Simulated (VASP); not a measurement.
Input of a VASP 6.6.1 run:

INCAR

```
SYSTEM = TiSi14Ni16
  ALGO = Normal
  EDIFF = 1E-6
  ENCUT = 520
  GGA = PS
  GGA_COMPAT = .False.
  ISIF = 2
  ISMEAR = 1
  LASPH = .True.
  LCHARG = .False.
  LREAL = Auto
  LWAVE = .False.
  NBANDS = 135
  NELM = 120
  PREC = Accurate
  SIGMA = 0.1
```

File KPOINTS:

```
k-points
0
Gamma
  3 2 3
  0 0 0
```

POSCAR

```
TiSi14Ni16
1.0
   -5.1384090900      3.3970616900      5.5985037400
    5.1384090900     -3.3970616900      5.5985037400
    5.1384090900      3.3970616900     -5.5985037400
Si Ti Ni
14 1 16
Direct
    0.1763843400      0.2036559300      0.7880413200
    0.1705023200      0.7158673900      0.2930617400
    0.6617155800      0.1931979400      0.2792734300
    0.3386594800      0.3072994900      0.2232766000
    0.8236213700      0.2973218800      0.7140250700
    0.8278445700      0.7853926900      0.2049372900
    0.3246421500      0.1200600900      0.5269516400
    0.3249651600      0.6146703200      0.0428910800
    0.8339775500      0.1163281600      0.0309683300
    0.8348165000      0.6216059600      0.5433087400
    0.1657685200      0.3842135800      0.4710071400
    0.1652204600      0.8794090700      0.9578329300
    0.6753091700      0.3794075700      0.9746555600
    0.6756264200      0.8857756900      0.4594719500
    0.4890654600      0.7503301000      0.7465639200
    0.4741435800      0.0912888200      0.8755928000
    0.4776450700      0.6097907700      0.3975956200
    0.9641107300      0.0936967700      0.3726163900
    0.9669332100      0.6024255600      0.8846788400
    0.0362556200      0.4070390400      0.1295249600
    0.0335335700      0.8983312700      0.6162644100
    0.5254309500      0.4088155600      0.6266266800
    0.5222630700      0.8909924000      0.1046649700
    0.0205506500      0.4055424500      0.6261317700
    0.0193533900      0.9102643700      0.1190749500
    0.5411232800      0.4049450700      0.1462135200
    0.5405433500      0.9424100300      0.6162449200
    0.4594065300      0.0952732900      0.3563884300
    0.4613190700      0.5577028200      0.8883263300
    0.9794829100      0.0955157900      0.8755521400
    0.9798547300      0.5915748800      0.3810860400
```

Potentials or basis: VASP PAW PBE potentials, release 64 (Si, Ti_sv, Ni).

Command:

```sh
$ cat potpaw_PBE.64/Si/POTCAR potpaw_PBE.64/Ti_sv/POTCAR potpaw_PBE.64/Ni/POTCAR > POTCAR
$ mpirun -np 1 vasp_std > vasp.out
```

(1) What does it give for the band gap on the k mesh?

(2) Estimate the largest force.

(3) Predict the pressure.

Answers

(1) zero (bands 114 and 115 overlap by 0.03 eV).

(2) 0.096 eV/Å.

(3) -7.5 GPa.

Caveat: the k points lie up to 0.41 Å⁻¹ apart; the PAW data sets were made with another functional, which shifts forces and pressure a little.

Timing: the PBEsol single point behind this (31 atoms in its input) took 72 min (wall time) on one MPI rank of Intel Xeon 8259CL. The host was shared with other jobs, which can slow a run.
